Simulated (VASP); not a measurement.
Here is a VASP 6.6.1 calculation.

The input INCAR:

```
SYSTEM = Zr
  ALGO = Fast
  EDIFF = 1E-6
  EDIFFG = -0.002
  ENCUT = 600
  GGA = PE
  IBRION = 2
  ISIF = 3
  ISMEAR = 0
  LASPH = .True.
  LCHARG = .False.
  LREAL = .False.
  LWAVE = .False.
  NELM = 80
  NSW = 100
  PREC = Accurate
  SIGMA = 0.1
```

KPOINTS

```
k-points
0
Gamma
  15 15 8
  0 0 0
```

Contents of POSCAR:

```
Zr
1.0
    3.2320000000      0.0000000000      0.0000000000
   -1.6160000000      2.7989941050      0.0000000000
    0.0000000000      0.0000000000      5.1470000000
Zr
2
Direct
    0.3333333333      0.6666666667      0.2500000000
    0.6666666667      0.3333333333      0.7500000000
```

Potentials or basis: VASP PAW PBE potentials, release 64 (Zr_sv).

Launch:

```bash
$ cat potpaw_PBE.64/Zr_sv/POTCAR > POTCAR
$ mpirun -np 1 vasp_std > vasp.out
```

(1) Predict the relaxed volume.

(2) What does it give for the band gap on the k mesh?

## Answers

(1) 23.40 Å³/atom.

(2) zero (bands 12 and 13 overlap by 1.18 eV).

Timing: the PBE cell relaxation behind this (2 atoms in its input) took 5.9 min of wall time on one MPI rank of AMD EPYC 7R13 (Zen 3). The host was shared with other jobs, which can slow a run.
